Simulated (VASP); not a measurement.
# ZnO (Cmc2_1) in VASP: a series of runs

Runs on ZnO. Level: LDA. Tasks: single point.

Everything below comes from runs of VASP 6.6.1. Logs are shortened: lines on timing, memory, paths and dates and some standing lists are left out, and cuts for length are marked.

### 1 The cell of the first run

It takes space group Cmc2_1 (No. 36, orthorhombic). Conventional cell: a = 3.122 Å, b = 5.634 Å, c = 5.084 Å, α = 90.00°, β = 90.00°, γ = 90.00°. Zn (site symmetry m) has 4 O at 1.92 to 1.98 Å within 2.6 Å. Within 2.6 Å of O (site symmetry m) lie 4 Zn at 1.92 to 1.98 Å.

### 2 Single point, LDA

The input, INCAR:

```
SYSTEM = ZnO
PREC = Accurate
ENCUT = 600
EDIFF = 1E-6
ISMEAR = 0
SIGMA = 0.1
LREAL = .FALSE.
LASPH = .TRUE.
NELM = 120
ALGO = Normal
ISIF = 2
LWAVE = .FALSE.
LCHARG = .FALSE.
GGA = CA
NBANDS = 46
GGA_COMPAT = .FALSE.
```

The input, KPOINTS:

```
regular mesh
0
G
  6 4 4
  0 0 0
```

The input, POSCAR:

```
ZnO
1.0
    3.1216633697      0.0000000000      0.0000000000
    0.0000000000      5.0843394294      0.0000000000
    0.0000000000      0.0000000000      5.6339897073
Zn O
4 4
Direct
    0.0000000000      0.0001974683      0.3333333333
    0.5000000000      0.0001974683      0.8333333333
    0.5000000000      0.5001974683      0.1666666667
    0.0000000000      0.5001974683      0.6666666667
    0.0000000000      0.6218025317      0.3333333333
    0.5000000000      0.6218025317      0.8333333333
    0.5000000000      0.1218025317      0.1666666667
    0.0000000000      0.1218025317      0.6666666667
```

Potentials or basis: VASP PAW LDA potentials, release 64 (Zn, O).

Started as:

```console
$ cat potpaw_LDA.64/Zn/POTCAR potpaw_LDA.64/O/POTCAR > POTCAR
$ mpirun -np 1 vasp_std > vasp.out
```

OUTCAR:

```text
SYSTEM = ZnO
   PREC = Accurate
   ENCUT = 600
   EDIFF = 1E-6
   ISMEAR = 0
   LREAL = .FALSE.
   LASPH = .TRUE.
   NELM = 120
   ISIF = 2
   GGA = CA

 ion  position               nearest neighbor table
   1  0.000  0.000  0.333-   7 1.92   7 1.92   5 1.92   8 1.98
   2  0.500  0.000  0.833-   8 1.92   8 1.92   6 1.92   7 1.98
   3  0.500  0.500  0.167-   5 1.92   5 1.92   7 1.92   6 1.98
   4  0.000  0.500  0.667-   6 1.92   6 1.92   8 1.92   5 1.98
   5  0.000  0.622  0.333-   3 1.92   3 1.92   1 1.92   4 1.98
   6  0.500  0.622  0.833-   4 1.92   4 1.92   2 1.92   3 1.98
   7  0.500  0.122  0.167-   1 1.92   1 1.92   3 1.92   2 1.98
   8  0.000  0.122  0.667-   2 1.92   2 1.92   4 1.92   1 1.98

  LATTYP: Found a simple orthorhombic cell.
 ALAT       =     3.1216633697
 B/A-ratio  =     1.6287276453
 C/A-ratio  =     1.8048037344

  Lattice vectors:

 A1 = (   3.1216633697,   0.0000000000,   0.0000000000)
 A2 = (   0.0000000000,   5.0843394294,   0.0000000000)
 A3 = (   0.0000000000,   0.0000000000,   5.6339897073)

Analysis of symmetry for initial positions (statically):
=====================================================================
 Subroutine PRICEL returns following result:

  LATTYP: Found a base centered orthorhombic cell.
 ALAT       =     3.1216633697
 B/A-ratio  =     1.8048037344
 C/A-ratio  =     1.6287276453

  Lattice vectors:

 A1 = (   1.5608316848,   0.0000000000,   2.8169948536)
 A2 = (   1.5608316848,   0.0000000000,  -2.8169948536)
 A3 = (   0.0000000000,   5.0843394294,   0.0000000000)

   2 primitive cells build up your supercell.

 Routine SETGRP: Setting up the symmetry group for a
 simple orthorhombic supercell.

 Subroutine GETGRP returns: Found  4 space group operations
 (whereof  2 operations were pure point group operations)
 out of a pool of  8 trial point group operations.

The static configuration has the point symmetry C_1h.
 The point group associated with its full space group is C_2v.

Analysis of symmetry for dynamics (positions and initial velocities):
=====================================================================
 Subroutine PRICEL returns following result:

  LATTYP: Found a base centered orthorhombic cell.
 ALAT       =     3.1216633697
 B/A-ratio  =     1.8048037344
 C/A-ratio  =     1.6287276453

  Lattice vectors:

 A1 = (   1.5608316848,   0.0000000000,   2.8169948536)
 A2 = (   1.5608316848,   0.0000000000,  -2.8169948536)
 A3 = (   0.0000000000,   5.0843394294,   0.0000000000)

   2 primitive cells build up your supercell.

 Routine SETGRP: Setting up the symmetry group for a
 simple orthorhombic supercell.

 Subroutine GETGRP returns: Found  4 space group operations
 (whereof  2 operations were pure point group operations)
 out of a pool of  8 trial point group operations.

The dynamic configuration has the point symmetry C_1h.
 The point group associated with its full space group is C_2v.

 Subroutine INISYM returns: Found  4 space group operations
 (whereof  2 operations are pure point group operations),
 and found     2 'primitive' translations

----------------------------------------------------------------------------------------

                                     Primitive cell

  volume of cell :      44.7102

  direct lattice vectors                    reciprocal lattice vectors
     1.560831685  0.000000000  2.816994854     0.320342036  0.000000000  0.177494112
     1.560831685  0.000000000 -2.816994854     0.320342036  0.000000000 -0.177494112
     0.000000000  5.084339429  0.000000000     0.000000000  0.196682384  0.000000000

  length of vectors
     3.220505481  3.220505481  5.084339429     0.366228317  0.366228317  0.196682384

  position of ions in fractional coordinates (direct lattice)
     0.333333333  0.666666667  0.000197468
     0.666666667  0.333333333  0.500197468
     0.333333333  0.666666667  0.621802532
     0.666666667  0.333333333  0.121802532

  ion indices of the primitive-cell ions
   primitive index   ion index
                 1           1
                 2           4
                 3           5
                 4           8

----------------------------------------------------------------------------------------

 KPOINTS: regular mesh

Automatic generation of k-mesh.
 Grid dimensions read from file:
 generate k-points for:    6    4    4

 Generating k-lattice:

  Cartesian coordinates                     Fractional coordinates (reciprocal lattice)
     0.053390339  0.000000000  0.000000000     0.166666667  0.000000000  0.000000000
     0.000000000  0.049170596  0.000000000     0.000000000  0.250000000  0.000000000
     0.000000000  0.000000000  0.044373528     0.000000000  0.000000000  0.250000000

  Length of vectors
     0.053390339  0.049170596  0.044373528

  Shift w.r.t. Gamma in fractional coordinates (k-lattice)
     0.000000000  0.000000000  0.000000000

 Subroutine IBZKPT returns following result:
 ===========================================

 Found     36 irreducible k-points:

 Following reciprocal coordinates:
            Coordinates               Weight
  0.000000  0.000000  0.000000      1.000000
  0.166667  0.000000  0.000000      2.000000
  0.333333  0.000000  0.000000      2.000000
  0.500000  0.000000  0.000000      1.000000
  0.000000  0.250000  0.000000      2.000000
  0.166667  0.250000  0.000000      4.000000
[... 16 lines left out ...]
  0.333333  0.500000  0.250000      4.000000
  0.500000  0.500000  0.250000      2.000000
 [... further k-points ...]
   k-points           NKPTS =     36   k-points in BZ     NKDIM =     36   number of bands    NBANDS=     46
   number of dos      NEDOS =    301   number of ions     NIONS =      8
   total plane-waves  NPLWV =  56448
   dimension x,y,z NGX =    28 NGY =   42 NGZ =   48
   dimension x,y,z NGXF=    56 NGYF=   84 NGZF=   96
   ions per type =               4   4
   NGX,Y,Z   is equivalent  to a cutoff of  14.91, 13.73, 14.16 a.u.
   NGXF,Y,Z  is equivalent  to a cutoff of  29.82, 27.47, 28.33 a.u.
 SYSTEM =  ZnO
   PREC   = accura    normal or accurate (medium, high low for compatibility)
   ISTART =      0    job   : 0-new  1-cont  2-samecut
   ICHARG =      2    charge: 1-file 2-atom 10-const
   ISPIN  =      1    spin polarized calculation?
   LNONCOLLINEAR =      F non collinear calculations
   LSORBIT =      F    spin-orbit coupling
   LASPH  =      T    aspherical Exc in radial PAW
   ENCUT  =  600.0 eV  44.10 Ry    6.64 a.u.   6.23 10.15 11.25*2*pi/ulx,y,z
   NELM   =    120;   NELMIN=  2; NELMDL= -5     # of ELM steps
   EDIFF  = 0.1E-05   stopping-criterion for ELM
   LREAL  =      F    real-space projection
   EDIFFG = 0.1E-04   stopping-criterion for IOM
   NSW    =      0    number of steps for IOM
   IBRION =     -1    ionic relax: 0-MD 1-quasi-New 2-CG
   NFREE  =      0    steps in history (QN), initial steepest desc. (CG)
   ISIF   =      2    stress and relaxation
   ISYM   =      2    0-nonsym 1-usesym 2-fastsym
   POTIM  = 0.5000    time-step for ionic-motion
   TEBEG  =    0.0;   TEEND  =   0.0 temperature during run
   PSTRESS=    0.0 pullay stress
   NELECT =      72.0000    total number of electrons
   NUPDOWN=      -1.0000    fix difference up-down
   EMIN   =  10.00;   EMAX   =-10.00  energy-range for DOS
   EFERMI =   0.00;   METHOD = LEGACY
   ISMEAR =     0;   SIGMA  =   0.10  broadening in eV -4-tet -1-fermi 0-gaus
   EFERMI_NEDOS =   21; number of points for ismear=-14 and -15
   IALGO  =     38    algorithm
   IMIX   =      4    mixing-type and parameters
     AMIX     =   0.40;   BMIX     =  1.00
     AMIX_MAG =   1.60;   BMIX_MAG =  1.00
  volume/ion in A,a.u.               =      11.18        75.43
  Fermi-wavevector in a.u.,A,eV,Ry     =   1.523024  2.878098 31.560107  2.319602
  Thomas-Fermi vector in A             =   2.631524
   LORBIT       =      0    0 simple, 1 ext, 2 COOP (PROOUT), +10 PAW based schemes
   GGA     = CA    functional components
   LHFCALC =     F    Hartree Fock is set to
   AEXX    =    0.0000 exact exchange contribution
   IVDW    =     0    specifies the selected vdW correction
   LEPSILON=     F    determine dielectric tensor
   LRPA    =     F    only Hartree local field effects (RPA)
 non-spin polarized calculation
 Gauss-broadening in eV      SIGMA  =   0.10
  energy-cutoff  :      600.00
  volume of cell :       89.42
 maximum number of plane-waves:      3016
 NGX is ok and might be reduce to    28
   NGX = 13   NGY = 21   NGZ = 23

 number of electron      72.0000014 magnetization

 Free energy of the ion-electron system (eV)
  ---------------------------------------------------
  ext. energy  EPLUGINS =         0.00000000
  ---------------------------------------------------
  free energy    TOTEN  =       -42.24413523 eV

  energy without entropy =      -42.24413523  energy(sigma->0) =      -42.24413523

 E-fermi :   1.9295     XC(G=0): -11.7983

 val. band max:        1.5398582138   @ k =   0.0000   0.0000   0.0000
 cond. band min:       2.3161491436   @ k =   0.0000   0.0000   0.0000
 fundamental gap:      0.7762909298
 Fermi energy:         1.9294809777

 k-point     1 :       0.0000    0.0000    0.0000
  band No.  band energies     occupation
      1     -16.8615      2.00000
      2     -16.0915      2.00000
      3     -15.9711      2.00000
      4     -15.7806      2.00000
      5      -4.9418      2.00000
      6      -4.8784      2.00000
[... 38 lines left out ...]
     45      13.7725      0.00000
     46      14.0964      0.00000

 k-point     2 :       0.1667    0.0000    0.0000
  band No.  band energies     occupation
      1     -16.7218      2.00000
      2     -16.0164      2.00000
      3     -15.9108      2.00000
      4     -15.7776      2.00000
      5      -4.8101      2.00000
      6      -4.7528      2.00000
[... 1070 lines left out ...]
 k-point    24 :       0.5000    0.5000    0.2500
  band No.  band energies     occupation
      1     -15.8732      2.00000
      2     -15.8732      2.00000
      3     -15.8732      2.00000
      4     -15.8732      2.00000
      5      -5.0756      2.00000
      6      -5.0756      2.00000
[... 38 lines left out ...]
     45      12.2017      0.00000
     46      12.2017      0.00000

 [... further k-points ...]

------------------------ aborting loop because EDIFF is reached ----------------------------------------

  FORCE on cell =-STRESS in cart. coord.  units (eV):
  Direction    XX          YY          ZZ          XY          YZ          ZX
  --------------------------------------------------------------------------------------
  -------------------------------------------------------------------------------------
  Total        3.6595659      3.3372679     -0.9619358      0.0000000      0.0000000      0.0000000
  in kB       65.5697450     59.7950180    -17.2353470      0.0000000      0.0000000      0.0000000
  external PRESSURE =      36.0431387 kB  Pullay stress =       0.0000000 kB

 VOLUME and BASIS-vectors are now :
 -----------------------------------------------------------------------------
  energy-cutoff  :      600.00
  volume of cell :       89.42
      direct lattice vectors                 reciprocal lattice vectors
     3.121663370  0.000000000  0.000000000     0.320342036  0.000000000  0.000000000
     0.000000000  5.084339429  0.000000000     0.000000000  0.196682384  0.000000000
     0.000000000  0.000000000  5.633989707     0.000000000  0.000000000  0.177494112

 POSITION                                       TOTAL-FORCE (eV/Angst)
 -----------------------------------------------------------------------------------
      0.00000      0.00100      1.87800        -0.000000      0.137092      0.335495
      1.56083      0.00100      4.69499        -0.000000      0.137092      0.335495
      1.56083      2.54317      0.93900        -0.000000      0.137092     -0.335495
      0.00000      2.54317      3.75599        -0.000000      0.137092     -0.335495
      0.00000      3.16146      1.87800        -0.000000     -0.137092      0.376157
      1.56083      3.16146      4.69499         0.000000     -0.137092      0.376157
      1.56083      0.61929      0.93900        -0.000000     -0.137092     -0.376157
      0.00000      0.61929      3.75599        -0.000000     -0.137092     -0.376157
 -----------------------------------------------------------------------------------
    total drift:                                0.000000      0.000919      0.000014

  FREE ENERGIE OF THE ION-ELECTRON SYSTEM (eV)
  ---------------------------------------------------
  free  energy   TOTEN  =       -42.2441352301 eV

  energy  without entropy=      -42.2441352298  energy(sigma->0) =      -42.24413523
```

Wall time 2.9 min (1 thread of Oxide Virtual Turin-like, shared host); peak memory 0.23 GiB.

What came out:

```
Free energy            : -42.2441 eV
Pressure               : 3.6 GPa
Largest force          : 0.400 eV/Å
Band gap on the k mesh : 0.78 eV
```

Forces in eV/Å, atoms in the order of the input:
```
Zn   0.000  0.137  0.335
Zn   0.000  0.137  0.335
Zn   0.000  0.137 -0.335
Zn   0.000  0.137 -0.335
O    0.000 -0.137  0.376
O    0.000 -0.137  0.376
O    0.000 -0.137 -0.376
O    0.000 -0.137 -0.376
```

Levels at points of the mesh, in eV from the valence-band top:
| k point | band 33 | band 34 | band 35 | band 36 | band 37 | band 38 | band 39 | band 40 |
| --- | --- | --- | --- | --- | --- | --- | --- | --- |
| (0.00, 0.00, 0.00) | -0.82 | -0.14 | -0.14 | 0.00 | 0.78 | 5.22 | 5.95 | 6.77 |
| (0.50, 0.00, 0.00) | -1.51 | -1.51 | -1.44 | -1.44 | 6.03 | 6.03 | 7.62 | 7.62 |
| (0.00, 0.50, 0.00) | -0.59 | -0.59 | -0.45 | -0.45 | 3.47 | 3.47 | 5.67 | 5.67 |
| (0.50, 0.50, 0.00) | -1.43 | -1.43 | -1.43 | -1.43 | 6.50 | 6.50 | 6.50 | 6.50 |
| (0.00, 0.00, 0.50) | -0.63 | -0.63 | -0.39 | -0.39 | 3.25 | 3.25 | 7.16 | 7.16 |
| (0.50, 0.00, 0.50) | -1.48 | -1.48 | -1.04 | -1.04 | 5.83 | 5.83 | 6.64 | 6.64 |
| (0.00, 0.50, 0.50) | -0.99 | -0.99 | -0.99 | -0.99 | 4.79 | 4.79 | 4.79 | 4.79 |
| (0.50, 0.50, 0.50) | -1.52 | -1.52 | -1.52 | -1.52 | 5.59 | 5.59 | 5.59 | 5.59 |

Caveat: the stress differs along the axes, from -2 to 7 GPa; semilocal functionals underestimate gaps, and a narrow one can read as zero.

### 3 Single point, LDA

The input, INCAR:

```
SYSTEM = ZnO
ALGO = Normal ; EDIFF = 1E-6
ENCUT = 600 ; GGA = CA
GGA_COMPAT = .FALSE. ; ISIF = 2
ISMEAR = 0 ; LASPH = .TRUE.
LCHARG = .FALSE. ; LREAL = .FALSE.
LWAVE = .FALSE. ; NBANDS = 46
NELM = 120 ; PREC = Accurate
SIGMA = 0.02
```

The input, KPOINTS:

```
k-points
0
G
  10 6 6
  0 0 0
```

The input, POSCAR:

```
ZnO
1.0
    3.1216633697      0.0000000000      0.0000000000
    0.0000000000      5.0843394294      0.0000000000
    0.0000000000      0.0000000000      5.6322041103
Zn O
4 4
Direct
    0.0000000000      0.0020407143      0.3357325336
    0.5000000000      0.0020407143      0.8357325336
    0.5000000000      0.5020407143      0.1642674664
    0.0000000000      0.5020407143      0.6642674664
    0.0000000000      0.6199592857      0.3378278145
    0.5000000000      0.6199592857      0.8378278145
    0.5000000000      0.1199592857      0.1621721855
    0.0000000000      0.1199592857      0.6621721855
```

Potentials or basis: VASP PAW LDA potentials, release 64 (Zn, O).

Started as:

```console
$ cat potpaw_LDA.64/Zn/POTCAR potpaw_LDA.64/O/POTCAR > POTCAR
$ mpirun -np 1 vasp_std > vasp.out
```

It took 12 min on 1 thread of Oxide Virtual Turin-like, shared host; peak memory 0.4 GiB.

Results (log left out):

| Item | Value |
| --- | --- |
| Free energy | -42.2815 eV |
| Pressure | 3.3 GPa |
| Largest force | 0.005 eV/Å |
| Band gap on the k mesh | 0.80 eV |

Forces on the atoms (eV/Å):
```
Zn   0.000  0.002  0.004
Zn   0.000  0.002  0.004
Zn   0.000  0.002 -0.004
Zn   0.000  0.002 -0.004
O    0.000 -0.002  0.003
O    0.000 -0.002  0.003
O    0.000 -0.002 -0.003
O    0.000 -0.002 -0.003
```

Stress tensor (GPa, compression positive):
```
4.45 0.00 0.00
0.00 4.22 0.00
0.00 0.00 1.18
```

Levels at points of the mesh, in eV from the valence-band top:
```csv
k point,band 33,band 34,band 35,band 36,band 37,band 38,band 39,band 40
"(0.00, 0.00, 0.00)",-0.81,-0.16,-0.11,0.00,0.80,5.22,6.00,6.80
"(0.50, 0.00, 0.00)",-1.57,-1.57,-1.38,-1.38,6.05,6.05,7.59,7.59
"(0.00, 0.50, 0.00)",-0.58,-0.58,-0.40,-0.40,3.50,3.50,5.67,5.67
"(0.50, 0.50, 0.00)",-1.40,-1.40,-1.40,-1.40,6.48,6.48,6.48,6.48
"(0.00, 0.00, 0.50)",-0.66,-0.66,-0.43,-0.43,3.27,3.27,7.21,7.21
"(0.50, 0.00, 0.50)",-1.40,-1.40,-1.04,-1.04,5.84,5.84,6.65,6.65
"(0.00, 0.50, 0.50)",-0.98,-0.98,-0.98,-0.98,4.80,4.80,4.80,4.80
"(0.50, 0.50, 0.50)",-1.49,-1.49,-1.49,-1.49,5.62,5.62,5.62,5.62
```

Caveat: the cell stands under pressure; semilocal functionals underestimate gaps, and a narrow one can read as zero.
